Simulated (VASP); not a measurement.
A run of VASP 6.6.1:

File INCAR:

```
ALGO = Normal
DIPOL = 0.5 0.5 0.289
EDIFF = 1E-6
ENCUT = 400
GGA = PE
GGA_COMPAT = False
IDIPOL = 3
ISIF = 2
ISMEAR = 0
LASPH = True
LCHARG = True
LDIPOL = True
LELF = True
LREAL = False
LVACPOTAV = True
LVHAR = True
LWAVE = False
NBANDS = 12
NELM = 120
NELMDL = -8
PREC = Accurate
SIGMA = 0.03
```

File KPOINTS:

```
k-points
0
Gamma
  12 12 1
```

File POSCAR:

```
Sb
1.0
    4.1204333459      0.0000000000      0.0000000000
   -2.0602166730      3.5683999522      0.0000000000
    0.0000000000      0.0000000000     27.1000000030
Sb
2
Direct
    0.3333333333      0.6666666667      0.2585945618
    0.6666666667      0.3333333333      0.3188962131
```

Potentials or basis: VASP PAW PBE potentials, release 64 (Sb).

Launch:

```bash
$ cat potpaw_PBE.64/Sb/POTCAR > POTCAR
$ mpirun -np 1 vasp_std > vasp.out
```

Hardware: 1 thread of Intel Xeon 8481C, with other jobs on the host.

**Question.** Estimate the wall time of this run.

**Answer.** Wall time 90 s on 1 thread of Intel Xeon 8481C, on a shared host, peak memory 0.35 GiB. Counts: scf iterations 23, k points 19.
